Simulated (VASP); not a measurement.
Wanted: the native input for a VASP 6.6.1 run.

- Task: single point
- Functional: PBEsol
- Potentials or basis: VASP PAW PBE potentials, release 64 (Pb_d, S)
- Cutoff: 500 eV
- k mesh: 4 × 4 × 4
- Occupations: gaussian, width 0.01 eV
- Spin: no spin polarisation
- Dipole correction: no
- Further INCAR settings: ALGO = Normal; EDIFF = 1e-06; NBANDS = 17

The structure of PbS (Galena) lies in POSCAR:

```
PbS
1.0
    0.0000000000      2.9705683225      2.9705683225
    2.9705683225      0.0000000000      2.9705683225
    2.9705683225      2.9705683225      0.0000000000
Pb S
1 1
Direct
    0.0000000000      0.0000000000      0.0000000000
    0.5000000000      0.5000000000      0.5000000000
```

One way to write it, as run:

INCAR

```
  PREC = Accurate
  ENCUT = 500
  EDIFF = 1E-6
  ISMEAR = 0
  SIGMA = 0.01
  LREAL = False
  LASPH = True
  NELM = 120
  ALGO = Normal
  ISIF = 2
  LWAVE = False
  LCHARG = True
  GGA = PS
  LELF = True
  LVHAR = True
  NBANDS = 17
  GGA_COMPAT = False
```

KPOINTS

```
regular mesh
0
Gamma
  4 4 4
```

Potentials or basis: VASP PAW PBE potentials, release 64 (Pb_d, S).

Launch:

```bash
$ cat potpaw_PBE.64/Pb_d/POTCAR potpaw_PBE.64/S/POTCAR > POTCAR
$ mpirun -np 1 vasp_std > vasp.out
```

It gave:

| Item | Value |
| --- | --- |
| Pressure | -1.1 GPa |
| Band gap on the k mesh | 0.27 eV, direct |

Caveat: the k points lie up to 0.46 Å⁻¹ apart; the PAW data sets were made with another functional, which shifts forces and pressure a little; spin-orbit coupling is left out, which moves the levels of the heavy elements.

Wall time 13 s on 1 thread of Intel Xeon 8259CL, on a shared host, peak memory 0.17 GiB.
